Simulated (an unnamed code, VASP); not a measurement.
**GdN: VASP beside the unnamed code**

POSCAR

```
GdN
1.0
    0.0000000000      2.4698904419      2.4698904419
    2.4698904419      0.0000000000      2.4698904419
    2.4698904419      2.4698904419      0.0000000000
Gd N
1 1
Direct
    0.0000000000      0.0000000000      0.0000000000
    0.5000000000      0.5000000000      0.5000000000
```

File INCAR.step1:

```
ALGO = Normal ; EDIFF = 1E-4
ENCUT = 520 ; GGA = PE
ISMEAR = 0 ; ISPIN = 2
LASPH = T ; LCHARG = F
LMAXMIX = 6 ; LREAL = F
LWAVE = T ; MAGMOM = 7.62 0
NBANDS = 22 ; NELM = 150
PREC = Accurate ; SIGMA = 0.05
```

Contents of INCAR.step2:

```
ALGO = Normal ; EDIFF = 1E-6
ENCUT = 520 ; ISIF = 2
ISMEAR = 0 ; ISPIN = 2
ISTART = 1 ; LASPH = T
LCHARG = T ; LELF = T
LMAXMIX = 6 ; LMIXTAU = T
LORBIT = 11 ; LREAL = F
LVHAR = T ; LWAVE = F
MAGMOM = 7.62 0 ; METAGGA = R2SCAN
NBANDS = 22 ; NELM = 150
PREC = Accurate ; SIGMA = 0.05
```

File KPOINTS:

```
k-points
0
Gamma
  12 12 12
```

Input for the unnamed code:

```yaml
crystal:
  lattice:
    - [0.0, 2.4698904419, 2.4698904419]
    - [2.4698904419, 0.0, 2.4698904419]
    - [2.4698904419, 2.4698904419, 0.0]
  atoms:
    - { symbol: Gd, position: [0.0, 0.0, 0.0], spin: 7.62 }
    - { symbol: "N", position: [0.5, 0.5, 0.5] }
basis:
  ecutwfc: 500
  ecutrho_ratio: 4
kpoints:
  mp_grid: { grid: [12, 12, 12] }
hamiltonian:
  xc: r2scan
scf:
  occupations: { method: gaussian, width: 0.05 }
output:
  forces: true
  stress: true
  eigenvalues: true
  populations: true
magnetization:
  spin_polarized: true
```

Alike in both runs: task single point; functional r2SCAN; k mesh 12 × 12 × 12; occupations gaussian, width 0.05 eV; collinear spin.

|  | VASP | unnamed code |
| --- | --- | --- |
| version | VASP 6.6.1 | unnamed code |
| potentials or method | VASP PAW PBE potentials, release 64 (Gd, N) | scalar-relativistic, plane waves, PAW |
| plane-wave cutoff (eV) | 520 | 500 |
| valence electrons in the cell | 23 | 23 |

```tsv
	VASP	unnamed code	unnamed code less VASP
gap on the k mesh at the Fermi level (eV)	none	none	-
pressure (GPa)	3.4	3.4	-0.01
net moment per atom (μB)	3.50	3.50	0.000
size of the moment on the site where the two differ most (μB)	6.79	6.92	+0.130
```

VASP's potentials were made for PBE, not for r2SCAN. Site moments also hang on the region over which each program counts them. A gap of «none» marks a metal or a gap that the smearing closes. The unnamed code's warnings: stability check not made.

Neither program's run includes spin-orbit coupling.

How long it took:

- unnamed code: 6.2 s of wall time on 4 threads of an AMD EPYC 7R43 (Zen 3), started by `dft run input.yaml --threads 4 --pin off --max-ram 10240MiB --backend cpu --events-out ev --progress --plain --runs-dir out`.

Each time is that of a single run on a host shared with other jobs, which can slow it. A run may also have computed things that aren't shown. The unnamed code was a development build. These times show the scale of the cost.
